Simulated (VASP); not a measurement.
Here is a VASP 6.6.1 calculation.

The input POSCAR:

```
NiO2
1.0
    1.4106719793      0.8144518470      5.3198488177
   -1.4106719793      0.8144518470      5.3198488177
    0.0000000000     -1.6289036939      5.3198488177
Ni O
1 2
Direct
    0.0000000000      0.0000000000      0.0000000000
    0.7256797875      0.7256797875      0.7256797875
    0.2743202125      0.2743202125      0.2743202125
```

The input INCAR.step1:

```
SYSTEM = NiO2
PREC     = Accurate       ! precision mode
ENCUT    = 770            ! plane-wave cutoff, eV
ISMEAR   = 0              ! smearing method
SIGMA    = 0.02           ! smearing width, eV
LREAL    = .FALSE.        ! projectors in reciprocal space
LASPH    = .TRUE.         ! aspherical terms in the spheres
NELM     = 120            ! most SCF steps
NBANDS   = 22             ! bands
GGA      = PE             ! functional
ALGO     = Normal         ! electronic algorithm
EDIFF    = 1E-5           ! SCF threshold, eV
LWAVE    = .TRUE.         ! write WAVECAR
LCHARG   = .FALSE.        ! write CHGCAR
GGA_COMPAT= .FALSE.
```

INCAR.step2

```
SYSTEM = NiO2
PREC     = Accurate       ! precision mode
ENCUT    = 770            ! plane-wave cutoff, eV
EDIFF    = 1E-6           ! SCF threshold, eV
ISMEAR   = 0              ! smearing method
SIGMA    = 0.02           ! smearing width, eV
LREAL    = .FALSE.        ! projectors in reciprocal space
LASPH    = .TRUE.         ! aspherical terms in the spheres
NELM     = 120            ! most SCF steps
ALGO     = Normal         ! electronic algorithm
ISIF     = 2              ! what is computed and relaxed
LWAVE    = .FALSE.        ! write WAVECAR
LCHARG   = .TRUE.         ! write CHGCAR
METAGGA  = R2SCAN         ! meta-GGA
LMIXTAU  = .TRUE.       
LELF     = .TRUE.         ! ELF
LVHAR    = .TRUE.       
NBANDS   = 22             ! bands
ISTART   = 1            
GGA_COMPAT= .FALSE.
```

KPOINTS

```
regular mesh
0
G
  12 12 12
  0 0 0
```

Potentials or basis: VASP PAW PBE potentials, release 64 (Ni_sv_GW, O).

Command:

```sh
$ cat potpaw_PBE.64/Ni_sv_GW/POTCAR potpaw_PBE.64/O/POTCAR > POTCAR
$ cp INCAR.step1 INCAR
$ mpirun -np 1 vasp_std > vasp.out
$ cp INCAR.step2 INCAR
$ mpirun -np 1 vasp_std > vasp.out
```

Problem. What does it give for the band gap on the k mesh?

Solution. 1.58 eV (least direct gap 1.79 eV).

Problem. Predict the largest force.

Solution. 0.350 eV/Å.

Problem. Predict the pressure.

Solution. -6.4 GPa.

Forces on the atoms (eV/Å):
```
Ni   0.000  0.000  0.000
O    0.000  0.000 -0.350
O    0.000  0.000  0.350
```

Caveat: the cell stands under tension; the PAW data sets were made with another functional, which shifts forces and pressure a little; the run has no spin polarisation. r2SCAN opens gaps a little over a GGA but as a rule still falls short of measured ones.

Run time: the r2SCAN single point behind this (3 atoms in its input) took 31 min (wall time) on one MPI rank of Intel Xeon 6975P-C (Granite Rapids). The host was shared with other jobs.
